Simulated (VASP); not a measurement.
# Ho (Im-3m) in VASP: further runs

The runs below take Ho through electric field gradients, with PBE.

All numbers are computed with VASP 6.6.1; they aren't measurements. Logs are shortened: lines on timing, memory, paths and dates and some standing lists are left out, and cuts for length are marked.

## Step 1: The cell of the first run

It takes space group Im-3m (No. 229, cubic). The conventional cell has a = 4.103 Å, b = 4.103 Å, c = 4.103 Å, α = 90.00°, β = 90.00°, γ = 90.00°. Within 4.7 Å of Ho (site symmetry m-3m) lie 14 Ho at 3.55 to 4.10 Å.

## Step 2: Electric field gradients, PBE, collinear spin, ferromagnetic start

INCAR reads:

```
PREC     = Accurate       # precision mode
ENCUT    = 520            # plane-wave cutoff, eV
EDIFF    = 1E-8           # SCF threshold, eV
ISMEAR   = -1             # smearing method
SIGMA    = 0.08           # smearing width, eV
LREAL    = F              # projectors in reciprocal space
LASPH    = T              # aspherical terms in the spheres
NELM     = 150            # most SCF steps
ALGO     = Normal         # electronic algorithm
ISIF     = 2              # what is computed and relaxed
LWAVE    = F              # write WAVECAR
LCHARG   = F              # write CHGCAR
ISPIN    = 2              # spin polarisation
MAGMOM   = 4              # initial moments
LORBIT   = 11             # projections on sites
LMAXMIX  = 6              # l up to which the mixer works
GGA      = PE             # functional
LEFG     = T            
NBANDS   = 20             # bands
```

KPOINTS reads:

```
regular mesh
0
Gamma
  12 12 12
```

POSCAR reads:

```
Ho
1.0
   -2.0513260568      2.0513260568      2.0513260568
    2.0513260568     -2.0513260568      2.0513260568
    2.0513260568      2.0513260568     -2.0513260568
Ho
1
Direct
    0.0000000000      0.0000000000      0.0000000000
```

Potentials or basis: VASP PAW PBE potentials, release 64 (Ho).

Run with:

```
> cat potpaw_PBE.64/Ho/POTCAR > POTCAR
> mpirun -np 1 vasp_std > vasp.out
```

OUTCAR:

```text
PREC = Accurate
   ENCUT = 520
   EDIFF = 1E-8
   ISMEAR = -1
   LREAL = F
   LASPH = T
   NELM = 150
   ISIF = 2
   ISPIN = 2
   LORBIT = 11
   GGA = PE

 ion  position               nearest neighbor table
   1  0.000  0.000  0.000-

  LATTYP: Found a body centered cubic cell.
 ALAT       =     4.1026521136

  Lattice vectors:

 A1 = (  -2.0513260568,   2.0513260568,   2.0513260568)
 A2 = (   2.0513260568,  -2.0513260568,   2.0513260568)
 A3 = (   2.0513260568,   2.0513260568,  -2.0513260568)

Analysis of symmetry for initial positions (statically):
=====================================================================
 Subroutine PRICEL returns:
 Original cell was already a primitive cell.

 Routine SETGRP: Setting up the symmetry group for a
 body centered cubic supercell.

 Subroutine GETGRP returns: Found 48 space group operations
 (whereof 48 operations were pure point group operations)
 out of a pool of 48 trial point group operations.

The static configuration has the point symmetry O_h .

Analysis of symmetry for dynamics (positions and initial velocities):
=====================================================================
 Subroutine PRICEL returns:
 Original cell was already a primitive cell.

 Routine SETGRP: Setting up the symmetry group for a
 body centered cubic supercell.

 Subroutine GETGRP returns: Found 48 space group operations
 (whereof 48 operations were pure point group operations)
 out of a pool of 48 trial point group operations.

The dynamic configuration has the point symmetry O_h .

Analysis of structural, dynamic, and magnetic symmetry:
=====================================================================
 Subroutine PRICEL returns:
 Original cell was already a primitive cell.

 Routine SETGRP: Setting up the symmetry group for a
 body centered cubic supercell.

 Subroutine GETGRP returns: Found 48 space group operations
 (whereof 48 operations were pure point group operations)
 out of a pool of 48 trial point group operations.

The overall configuration has the point symmetry O_h .

 Subroutine INISYM returns: Found 48 space group operations
 (whereof 48 operations are pure point group operations),
 and found     1 'primitive' translations

----------------------------------------------------------------------------------------

                                     Primitive cell

  volume of cell :      34.5274

  direct lattice vectors                    reciprocal lattice vectors
    -2.051326057  2.051326057  2.051326057     0.000000000  0.243744771  0.243744771
     2.051326057 -2.051326057  2.051326057     0.243744771  0.000000000  0.243744771
     2.051326057  2.051326057 -2.051326057     0.243744771  0.243744771  0.000000000

  length of vectors
     3.553000953  3.553000953  3.553000953     0.344707161  0.344707161  0.344707161

  position of ions in fractional coordinates (direct lattice)
     0.000000000  0.000000000  0.000000000

  ion indices of the primitive-cell ions
   primitive index   ion index
                 1           1

----------------------------------------------------------------------------------------

 KPOINTS: regular mesh

Automatic generation of k-mesh.
 Grid dimensions read from file:
 generate k-points for:   12   12   12

 Generating k-lattice:

  Cartesian coordinates                     Fractional coordinates (reciprocal lattice)
     0.000000000  0.020312064  0.020312064     0.083333333  0.000000000  0.000000000
     0.020312064  0.000000000  0.020312064     0.000000000  0.083333333  0.000000000
     0.020312064  0.020312064  0.000000000     0.000000000  0.000000000  0.083333333

  Length of vectors
     0.028725597  0.028725597  0.028725597

  Shift w.r.t. Gamma in fractional coordinates (k-lattice)
     0.000000000  0.000000000  0.000000000
[... 35 lines left out ...]
   total plane-waves  NPLWV =  21952
   dimension x,y,z NGX =    28 NGY =   28 NGZ =   28
   dimension x,y,z NGXF=    56 NGYF=   56 NGZF=   56
   ions per type =               1
   NGX,Y,Z   is equivalent  to a cutoff of  13.10, 13.10, 13.10 a.u.
   NGXF,Y,Z  is equivalent  to a cutoff of  26.20, 26.20, 26.20 a.u.
 SYSTEM =  unknown system
   PREC   = accura    normal or accurate (medium, high low for compatibility)
   ISTART =      0    job   : 0-new  1-cont  2-samecut
   ICHARG =      2    charge: 1-file 2-atom 10-const
   ISPIN  =      2    spin polarized calculation?
   LNONCOLLINEAR =      F non collinear calculations
   LSORBIT =      F    spin-orbit coupling
   LASPH  =      T    aspherical Exc in radial PAW
   ENCUT  =  520.0 eV  38.22 Ry    6.18 a.u.   6.61  6.61  6.61*2*pi/ulx,y,z
   NELM   =    150;   NELMIN=  2; NELMDL= -5     # of ELM steps
   EDIFF  = 0.1E-07   stopping-criterion for ELM
   LREAL  =      F    real-space projection
   EDIFFG = 0.1E-06   stopping-criterion for IOM
   NSW    =      0    number of steps for IOM
   IBRION =     -1    ionic relax: 0-MD 1-quasi-New 2-CG
   NFREE  =      0    steps in history (QN), initial steepest desc. (CG)
   ISIF   =      2    stress and relaxation
   ISYM   =      2    0-nonsym 1-usesym 2-fastsym
   POTIM  = 0.5000    time-step for ionic-motion
   TEBEG  =    0.0;   TEEND  =   0.0 temperature during run
   PSTRESS=    0.0 pullay stress
   NELECT =      21.0000    total number of electrons
   NUPDOWN=      -1.0000    fix difference up-down
   EMIN   =  10.00;   EMAX   =-10.00  energy-range for DOS
   EFERMI =   0.00;   METHOD = LEGACY
   ISMEAR =    -1;   SIGMA  =   0.08  broadening in eV -4-tet -1-fermi 0-gaus
   EFERMI_NEDOS =   21; number of points for ismear=-14 and -15
   IALGO  =     38    algorithm
   IMIX   =      4    mixing-type and parameters
     AMIX     =   0.40;   BMIX     =  1.00
     AMIX_MAG =   1.60;   BMIX_MAG =  1.00
  volume/ion in A,a.u.               =      34.53       233.00
  Fermi-wavevector in a.u.,A,eV,Ry     =   1.387054  2.621151 26.176488  1.923918
  Thomas-Fermi vector in A             =   2.511311
   LORBIT       =     11    0 simple, 1 ext, 2 COOP (PROOUT), +10 PAW based schemes
   GGA     = PE    functional components
   LHFCALC =     F    Hartree Fock is set to
   AEXX    =    0.0000 exact exchange contribution
   IVDW    =     0    specifies the selected vdW correction
   LEPSILON=     F    determine dielectric tensor
   LRPA    =     F    only Hartree local field effects (RPA)
 spin polarized calculation
  energy-cutoff  :      520.00
  volume of cell :       34.53
 maximum number of plane-waves:       959
   NGX = 13   NGY = 13   NGZ = 13

 number of electron      21.0000016 magnetization       3.6781146

 Free energy of the ion-electron system (eV)
  ---------------------------------------------------
  ext. energy  EPLUGINS =         0.00000000
  ---------------------------------------------------
  free energy    TOTEN  =        -6.49297133 eV

  energy without entropy =       -6.35568295  energy(sigma->0) =       -6.42432714

 E-fermi :   2.3728     XC(G=0):  -9.6868

 val. band max:        2.3649919377   @ k =   0.3333   0.2500   0.0833
 cond. band min:       2.3733346180   @ k =   0.2500   0.2500   0.1667
 fundamental gap:      0.0083426803
 Fermi energy:         2.3727698898

 spin component 1

 k-point     1 :       0.0000    0.0000    0.0000
  band No.  band energies     occupation
      1     -46.1841      1.00000
      2     -20.9226      1.00000
      3     -20.9226      1.00000
      4     -20.9226      1.00000
      5      -2.8714      1.00000
      6      -0.9387      1.00000
[... 541 lines left out ...]
     19      11.0325      0.00000
     20      12.8877      0.00000

 [... further k-points ...]

 spin component 2

 k-point     1 :       0.0000    0.0000    0.0000
  band No.  band energies     occupation
      1     -44.5955      1.00000
      2     -19.7647      1.00000
      3     -19.7647      1.00000
      4     -19.7647      1.00000
      5      -2.5923      1.00000
      6       1.4533      0.99999
[... 541 lines left out ...]
     19      11.3883      0.00000
     20      13.4186      0.00000

 [... further k-points ...]
[... 5 lines left out ...]
  --------------------------------------------------------------------------------------
  -------------------------------------------------------------------------------------
  Total       -0.0044130     -0.0044130     -0.0044130      0.0000000      0.0000000     -0.0000000
  in kB       -0.2047754     -0.2047754     -0.2047754      0.0000000      0.0000000     -0.0000000
  external PRESSURE =      -0.2047754 kB  Pullay stress =       0.0000000 kB

 VOLUME and BASIS-vectors are now :
 -----------------------------------------------------------------------------
  energy-cutoff  :      520.00
  volume of cell :       34.53
      direct lattice vectors                 reciprocal lattice vectors
    -2.051326057  2.051326057  2.051326057     0.000000000  0.243744771  0.243744771
     2.051326057 -2.051326057  2.051326057     0.243744771  0.000000000  0.243744771
     2.051326057  2.051326057 -2.051326057     0.243744771  0.243744771  0.000000000

 POSITION                                       TOTAL-FORCE (eV/Angst)
 -----------------------------------------------------------------------------------
      0.00000      0.00000      0.00000        -0.000000     -0.000000     -0.000000
 -----------------------------------------------------------------------------------
    total drift:                                0.000000     -0.000000      0.000000

  FREE ENERGIE OF THE ION-ELECTRON SYSTEM (eV)
  ---------------------------------------------------
  free  energy   TOTEN  =        -6.4929713306 eV

  energy  without entropy=       -6.3556829546  energy(sigma->0) =       -6.42432714

 Electric field gradients (V/A^2)
---------------------------------------------------------------------
 ion       V_xx      V_yy      V_zz      V_xy      V_xz      V_yz
---------------------------------------------------------------------
   1      -0.000     0.000     0.000    -0.000    -0.000    -0.000
---------------------------------------------------------------------

 Electric field gradients after diagonalization (V/A^2)
 (convention: |V_zz| > |V_xx| > |V_yy|)
----------------------------------------------------------------------
 ion       V_xx      V_yy      V_zz     asymmetry (V_yy - V_xx)/ V_zz
----------------------------------------------------------------------
   1       0.000     0.000    -0.001       0.000
----------------------------------------------------------------------

           NMR quadrupolar parameters

 Cq : quadrupolar parameter    Cq=e*Q*V_zz/h
 eta: asymmetry parameters     (V_yy - V_xx)/ V_zz
 Q  : nuclear electric quadrupole moment in mb (millibarn)
----------------------------------------------------------------------
 ion       Cq(MHz)       eta       Q (mb)
----------------------------------------------------------------------
   1      -0.000       0.000       1.000
----------------------------------------------------------------------

 total charge

# of ion       s       p       d       f       tot
--------------------------------------------------
    1        2.116   5.711   0.368  10.323  18.518

 magnetization (x)

# of ion       s       p       d       f       tot
--------------------------------------------------
    1        0.003  -0.018   0.052   3.476   3.512
```

Run time: 6.8 min. Hardware: 1 thread of AMD EPYC 7R13, shared host; peak memory 0.21 GiB.

Results:

* Free energy: -6.4930 eV
* Pressure: 0.0 GPa
* Net moment: 3.68 μB per cell
* Site moments: Ho +3.51 μB
* Valence electrons inside the program's atomic spheres: Ho 18.52

Levels at points of the mesh, in eV from the Fermi level:
Spin up:
| k point | band 9 | band 10 | band 11 | band 12 | band 13 | band 14 | band 15 | band 16 |
| --- | --- | --- | --- | --- | --- | --- | --- | --- |
| (0.00, 0.00, 0.00) | -3.24 | -2.58 | -2.58 | -2.58 | 2.03 | 2.03 | 2.03 | 3.98 |
| (0.50, 0.00, 0.00) | -2.54 | -2.49 | -2.48 | -2.11 | 0.44 | 0.65 | 3.84 | 4.69 |
| (0.50, 0.50, 0.50) | -2.45 | -2.45 | -2.45 | -1.33 | -1.33 | 5.39 | 5.39 | 5.39 |
Spin down:
```tsv
k point	band 4	band 5	band 6	band 7	band 8	band 9	band 10	band 11	band 12	band 13
(0.00, 0.00, 0.00)	-22.14	-4.97	-0.92	-0.92	-0.92	0.21	0.21	0.21	0.75	2.45
(0.50, 0.00, 0.00)	-22.14	-1.82	-0.87	-0.82	-0.78	0.09	0.14	0.17	0.61	0.79
(0.50, 0.50, 0.50)	-22.51	-1.04	-1.04	-0.73	-0.73	-0.73	0.07	0.07	0.08	0.50
```

Caveat: the magnetic or orbital state may not be the lowest; without QUAD_EFG the Cq values of the log hold for a quadrupole moment of 1 mb, not for the nuclei; spin-orbit coupling is left out, which moves the levels of the heavy elements.

(Continued in part 2 of 2.)
